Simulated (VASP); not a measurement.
# Ta2Si (P6_3/mmc) in VASP: single point with PBE

Aim: the single point of Ta2Si with PBE.

All numbers are computed with VASP 6.6.1; they aren't measurements. Logs are shortened: lines on timing, memory, paths and dates and some standing lists are left out, and cuts for length are marked.

## Step 1: The cell of the first run

The structure is hexagonal, space group P6_3/mmc (No. 194). Conventional cell: a = 3.325 Å, b = 3.325 Å, c = 8.573 Å, α = 90.00°, β = 90.00°, γ = 120.00°. Within 2.8 Å of Ta (site symmetry 3m) lie 3 Ta at 2.09 Å and 4 Si at 2.55 to 2.59 Å. Si (site symmetry -6m2) has 8 Ta at 2.55 to 2.59 Å and 6 Si at 3.32 Å within 3.4 Å.

## Step 2: Single point, PBE

INCAR reads:

```
  PREC = Accurate
  ENCUT = 520
  EDIFF = 1E-7
  ISMEAR = 0
  SIGMA = 0.1
  LREAL = False
  LASPH = True
  NELM = 100
  ALGO = Fast
  ISIF = 2
  LWAVE = False
  LCHARG = False
  GGA = PE
  NBANDS = 35
```

KPOINTS reads:

```
regular mesh
0
Gamma
  6 6 2
```

POSCAR reads:

```
Ta2Si
1.0
    3.3246959400      0.0000000000      0.0000000000
   -1.6623479700      2.8792711500      0.0000000000
    0.0000000000      0.0000000000      8.5731297800
Ta Si
4 2
Direct
    0.3333333300      0.6666666700      0.5479999800
    0.6666666700      0.3333333300      0.0479999800
    0.3333333300      0.6666666700      0.9520000200
    0.6666666700      0.3333333300      0.4520000200
    0.3333333300      0.6666666700      0.2500000000
    0.6666666700      0.3333333300      0.7500000000
```

Potentials or basis: VASP PAW PBE potentials, release 64 (Ta_pv, Si).

On the command line:

```bash
> cat potpaw_PBE.64/Ta_pv/POTCAR potpaw_PBE.64/Si/POTCAR > POTCAR
> mpirun -np 1 vasp_std > vasp.out
```

OUTCAR:

```text
PREC = Accurate
   ENCUT = 520
   EDIFF = 1E-7
   ISMEAR = 0
   LREAL = False
   LASPH = True
   NELM = 100
   ISIF = 2
   GGA = PE

 ion  position               nearest neighbor table
   1  0.333  0.667  0.548-   4 2.09   4 2.09   4 2.09   5 2.55   6 2.59   6 2.59   6 2.59   3 3.46

   2  0.667  0.333  0.048-   3 2.09   3 2.09   3 2.09   6 2.55   5 2.59   5 2.59   5 2.59   4 3.46

   3  0.333  0.667  0.952-   2 2.09   2 2.09   2 2.09   5 2.55   6 2.59   6 2.59   6 2.59   1 3.46

   4  0.667  0.333  0.452-   1 2.09   1 2.09   1 2.09   6 2.55   5 2.59   5 2.59   5 2.59   2 3.46

   5  0.333  0.667  0.250-   1 2.55   3 2.55   2 2.59   4 2.59   2 2.59   4 2.59   2 2.59   4 2.59

   6  0.667  0.333  0.750-   2 2.55   4 2.55   1 2.59   3 2.59   1 2.59   3 2.59   3 2.59   1 2.59

  LATTYP: Found a hexagonal cell.
 ALAT       =     3.3246959400
 C/A-ratio  =     2.5786207024

  Lattice vectors:

 A1 = (   3.3246959400,   0.0000000000,   0.0000000000)
 A2 = (  -1.6623479700,   2.8792711500,   0.0000000000)
 A3 = (   0.0000000000,   0.0000000000,   8.5731297800)

Analysis of symmetry for initial positions (statically):
=====================================================================
 Subroutine PRICEL returns:
 Original cell was already a primitive cell.

 Routine SETGRP: Setting up the symmetry group for a
 hexagonal supercell.

 Subroutine GETGRP returns: Found 24 space group operations
 (whereof 12 operations were pure point group operations)
 out of a pool of 24 trial point group operations.

The static configuration has the point symmetry D_3d.
 The point group associated with its full space group is D_6h.

Analysis of symmetry for dynamics (positions and initial velocities):
=====================================================================
 Subroutine PRICEL returns:
 Original cell was already a primitive cell.

 Routine SETGRP: Setting up the symmetry group for a
 hexagonal supercell.

 Subroutine GETGRP returns: Found 24 space group operations
 (whereof 12 operations were pure point group operations)
 out of a pool of 24 trial point group operations.

The dynamic configuration has the point symmetry D_3d.
 The point group associated with its full space group is D_6h.

 Subroutine INISYM returns: Found 24 space group operations
 (whereof 12 operations are pure point group operations),
 and found     1 'primitive' translations

----------------------------------------------------------------------------------------

                                     Primitive cell

  volume of cell :      82.0680

  direct lattice vectors                    reciprocal lattice vectors
     3.324695940  0.000000000  0.000000000     0.300779385  0.173655059  0.000000000
    -1.662347970  2.879271150  0.000000000     0.000000000  0.347310117  0.000000000
     0.000000000  0.000000000  8.573129780     0.000000000  0.000000000  0.116643516

  length of vectors
     3.324695940  3.324695945  8.573129780     0.347310118  0.347310117  0.116643516

  position of ions in fractional coordinates (direct lattice)
     0.333333330  0.666666670  0.547999980
     0.666666670  0.333333330  0.047999980
     0.333333330  0.666666670  0.952000020
     0.666666670  0.333333330  0.452000020
     0.333333330  0.666666670  0.250000000
     0.666666670  0.333333330  0.750000000

  ion indices of the primitive-cell ions
   primitive index   ion index
                 1           1
                 2           2
                 3           3
                 4           4
                 5           5
                 6           6

----------------------------------------------------------------------------------------

 KPOINTS: regular mesh

Automatic generation of k-mesh.
 Grid dimensions read from file:
 generate k-points for:    6    6    2

 Generating k-lattice:

  Cartesian coordinates                     Fractional coordinates (reciprocal lattice)
     0.050129897  0.028942510  0.000000000     0.166666667  0.000000000  0.000000000
     0.000000000  0.057885020  0.000000000     0.000000000  0.166666667  0.000000000
     0.000000000  0.000000000  0.058321758     0.000000000  0.000000000  0.500000000

  Length of vectors
     0.057885020  0.057885020  0.058321758

  Shift w.r.t. Gamma in fractional coordinates (k-lattice)
     0.000000000  0.000000000  0.000000000

 Subroutine IBZKPT returns following result:
 ===========================================

 Found     14 irreducible k-points:

 Following reciprocal coordinates:
            Coordinates               Weight
  0.000000  0.000000  0.000000      1.000000
  0.166667  0.000000  0.000000      6.000000
  0.333333  0.000000  0.000000      6.000000
  0.500000  0.000000  0.000000      3.000000
  0.166667  0.166667  0.000000      6.000000
  0.333333  0.166667  0.000000     12.000000
  0.333333  0.333333  0.000000      2.000000
  0.000000  0.000000  0.500000      1.000000
  0.166667  0.000000  0.500000      6.000000
  0.333333  0.000000  0.500000      6.000000
  0.500000  0.000000  0.500000      3.000000
  0.166667  0.166667  0.500000      6.000000
  0.333333  0.166667  0.500000     12.000000
  0.333333  0.333333  0.500000      2.000000
   k-points           NKPTS =     14   k-points in BZ     NKDIM =     14   number of bands    NBANDS=     35
   number of dos      NEDOS =    301   number of ions     NIONS =      6
   total plane-waves  NPLWV =  50176
   dimension x,y,z NGX =    28 NGY =   28 NGZ =   64
   dimension x,y,z NGXF=    56 NGYF=   56 NGZF=  128
   ions per type =               4   2
   NGX,Y,Z   is equivalent  to a cutoff of  14.00, 14.00, 12.41 a.u.
   NGXF,Y,Z  is equivalent  to a cutoff of  28.00, 28.00, 24.82 a.u.
 SYSTEM =  unknown system
   PREC   = accura    normal or accurate (medium, high low for compatibility)
   ISTART =      0    job   : 0-new  1-cont  2-samecut
   ICHARG =      2    charge: 1-file 2-atom 10-const
   ISPIN  =      1    spin polarized calculation?
   LNONCOLLINEAR =      F non collinear calculations
   LSORBIT =      F    spin-orbit coupling
   LASPH  =      T    aspherical Exc in radial PAW
   ENCUT  =  520.0 eV  38.22 Ry    6.18 a.u.   6.18  6.18 15.94*2*pi/ulx,y,z
   NELM   =    100;   NELMIN=  2; NELMDL= -5     # of ELM steps
   EDIFF  = 0.1E-06   stopping-criterion for ELM
   LREAL  =      F    real-space projection
   EDIFFG = 0.1E-05   stopping-criterion for IOM
   NSW    =      0    number of steps for IOM
   IBRION =     -1    ionic relax: 0-MD 1-quasi-New 2-CG
   NFREE  =      0    steps in history (QN), initial steepest desc. (CG)
   ISIF   =      2    stress and relaxation
   ISYM   =      2    0-nonsym 1-usesym 2-fastsym
   POTIM  = 0.5000    time-step for ionic-motion
   TEBEG  =    0.0;   TEEND  =   0.0 temperature during run
   PSTRESS=    0.0 pullay stress
   NELECT =      52.0000    total number of electrons
   NUPDOWN=      -1.0000    fix difference up-down
   EMIN   =  10.00;   EMAX   =-10.00  energy-range for DOS
   EFERMI =   0.00;   METHOD = LEGACY
   ISMEAR =     0;   SIGMA  =   0.10  broadening in eV -4-tet -1-fermi 0-gaus
   EFERMI_NEDOS =   21; number of points for ismear=-14 and -15
   IALGO  =     68    algorithm
   IMIX   =      4    mixing-type and parameters
     AMIX     =   0.40;   BMIX     =  1.00
     AMIX_MAG =   1.60;   BMIX_MAG =  1.00
  volume/ion in A,a.u.               =      13.68        92.30
  Fermi-wavevector in a.u.,A,eV,Ry     =   1.406106  2.657155 26.900532  1.977133
  Thomas-Fermi vector in A             =   2.528500
   LORBIT       =      0    0 simple, 1 ext, 2 COOP (PROOUT), +10 PAW based schemes
   GGA     = PE    functional components
   LHFCALC =     F    Hartree Fock is set to
   AEXX    =    0.0000 exact exchange contribution
   IVDW    =     0    specifies the selected vdW correction
   LEPSILON=     F    determine dielectric tensor
   LRPA    =     F    only Hartree local field effects (RPA)
 non-spin polarized calculation
 RMM-DIIS sequential band-by-band and
 Gauss-broadening in eV      SIGMA  =   0.10
  energy-cutoff  :      520.00
  volume of cell :       82.07
 maximum number of plane-waves:      2244
 NGX is ok and might be reduce to    28
   NGX = 13   NGY = 13   NGZ = 31

 number of electron      52.0000002 magnetization

 Free energy of the ion-electron system (eV)
  ---------------------------------------------------
  ext. energy  EPLUGINS =         0.00000000
  ---------------------------------------------------
  free energy    TOTEN  =       -33.45678103 eV

  energy without entropy =      -33.43986491  energy(sigma->0) =      -33.44832297

 E-fermi :   9.1271     XC(G=0): -12.9429

 val. band max:        9.0280534345   @ k =   0.3333   0.0000   0.0000
 cond. band min:       9.1651139098   @ k =   0.1667   0.1667   0.0000
 fundamental gap:      0.1370604753
 Fermi energy:         9.1270816242

 k-point     1 :       0.0000    0.0000    0.0000
  band No.  band energies     occupation
      1     -27.6045      2.00000
      2     -27.6045      2.00000
      3     -27.6003      2.00000
      4     -27.6003      2.00000
      5     -25.2408      2.00000
      6     -25.2016      2.00000
[... 27 lines left out ...]
     34      14.8676      0.00000
     35      15.6125      0.00000

 k-point     2 :       0.1667    0.0000    0.0000
  band No.  band energies     occupation
      1     -27.7627      2.00000
      2     -27.7584      2.00000
      3     -27.7346      2.00000
      4     -27.7209      2.00000
      5     -25.5725      2.00000
      6     -25.5136      2.00000
[... 27 lines left out ...]
     34      13.8100      0.00000
     35      14.6801      0.00000
[... 416 lines left out ...]
     34      12.7675      0.00000
     35      15.1005      0.00000

 k-point    14 :       0.3333    0.3333    0.5000
  band No.  band energies     occupation
      1     -28.5483      2.00000
      2     -28.5483      2.00000
      3     -27.1052      2.00000
      4     -27.1052      2.00000
      5     -27.0865      2.00000
      6     -27.0865      2.00000
[... 27 lines left out ...]
     34      13.1991      0.00000
     35      13.5064      0.00000

------------------------ aborting loop because EDIFF is reached ----------------------------------------

  FORCE on cell =-STRESS in cart. coord.  units (eV):
  Direction    XX          YY          ZZ          XY          YZ          ZX
  --------------------------------------------------------------------------------------
  -------------------------------------------------------------------------------------
  Total       84.2250388     84.2250392     47.1519581      0.0000000      0.0000000      0.0000000
  in kB     1644.2880686   1644.2880756    920.5267594      0.0000000      0.0000000      0.0000000
  external PRESSURE =    1403.0343012 kB  Pullay stress =       0.0000000 kB

 VOLUME and BASIS-vectors are now :
 -----------------------------------------------------------------------------
  energy-cutoff  :      520.00
  volume of cell :       82.07
      direct lattice vectors                 reciprocal lattice vectors
     3.324695940  0.000000000  0.000000000     0.300779385  0.173655059  0.000000000
    -1.662347970  2.879271150  0.000000000     0.000000000  0.347310117  0.000000000
     0.000000000  0.000000000  8.573129780     0.000000000  0.000000000  0.116643516

 POSITION                                       TOTAL-FORCE (eV/Angst)
 -----------------------------------------------------------------------------------
     -0.00000      1.91951      4.69807        -0.000000     -0.000000     15.779522
      1.66235      0.95976      0.41151         0.000000     -0.000000     15.779522
     -0.00000      1.91951      8.16162        -0.000000     -0.000000    -15.779522
      1.66235      0.95976      3.87505         0.000000     -0.000000    -15.779522
     -0.00000      1.91951      2.14328         0.000000     -0.000000      0.000000
      1.66235      0.95976      6.42985        -0.000000      0.000000      0.000000
 -----------------------------------------------------------------------------------
    total drift:                               -0.000001      0.000001     -0.000000

  FREE ENERGIE OF THE ION-ELECTRON SYSTEM (eV)
  ---------------------------------------------------
  free  energy   TOTEN  =       -33.4567810341 eV

  energy  without entropy=      -33.4398649120  energy(sigma->0) =      -33.44832297
```

It took 58 s on 1 thread of Intel Xeon Platinum 8375C at 2.90GHz (Ice Lake), shared host; peak memory 0.22 GiB.

What came out:

```yaml
Free_energy: -33.4568 eV
Pressure: 140.3 GPa
Largest_force: 15.780 eV/Å
Band_gap_on_the_k_mesh: zero (band 26 reaches 9.18 eV, above the bottom of band 27 at 8.59 eV)
```

Forces in eV/Å, atoms in the order of the input:
```
Ta    0.000   0.000  15.780
Ta    0.000   0.000  15.780
Ta    0.000   0.000 -15.780
Ta    0.000   0.000 -15.780
Si    0.000   0.000   0.000
Si    0.000   0.000   0.000
```

Caveat: the k points lie up to 0.37 Å⁻¹ apart; spin-orbit coupling is left out, which moves the levels of the heavy elements; forces of over 1 eV/Å act on the atoms, so gaps and moduli don't describe the material at rest.
